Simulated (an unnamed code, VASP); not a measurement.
**One calculation of YbN, two programs**

```
CELL_PARAMETERS angstrom
0.00000 2.58118 2.58118
2.58118 0.00000 2.58118
5.16236 5.16236 0.00000
ATOMIC_POSITIONS crystal
Yb 0.00000 0.00000 0.00000
Yb 0.00000 0.00000 0.50000
N 0.25000 0.25000 0.12500
N 0.25000 0.25000 0.62500
```

Alike in both runs: task single point; functional PBE; k mesh 8 × 8 × 4; occupations gaussian, width 0.05 eV; collinear spin; Hubbard terms Yb f U = 6.0 eV.

|  | VASP | unnamed code |
| --- | --- | --- |
| version | VASP 6.6.1 | unnamed code |
| potentials or method | VASP PAW PBE potentials, release 64 (Yb, N), cutoff 520 eV | scalar-relativistic, plane waves, PAW |
| valence electrons in the cell | 58 | 58 |

```tsv
	VASP	unnamed code	unnamed code less VASP
gap on the k mesh at the Fermi level (eV)	0.78	1.26	+0.478
least direct gap on the mesh (eV)	0.85	1.30	+0.447
pressure (GPa)	-1.8	0.0	+1.81
net moment per atom (μB)	0.00	0.00	0.000
size of the moment on the site where the two differ most (μB)	0.95	0.98	+0.026
```

Site moments also hang on the region over which each program counts them. The programs project onto different local orbitals, so the same U acts differently, and such runs can settle in different states. The unnamed code's warnings: stability check not made.

Spin-orbit coupling is off throughout.

How long it took:

|  | VASP | unnamed code |
| --- | --- | --- |
| wall time | not given | 23 s |
| run on | 1 core | 2 threads |
| processor | Intel Xeon 6975P-C (Granite Rapids) | Arm Neoverse V2 |
| launch command | `mpirun -np 1 vasp_std > vasp.out` | `dft run input.yaml --threads 2 --pin off --max-ram 2662MiB --backend cpu --events-out ev --progress --plain --runs-dir out` |

Each time is that of a single run on a host shared with other jobs, which can slow it. A run may also have computed things that aren't shown. The unnamed code was a development build.
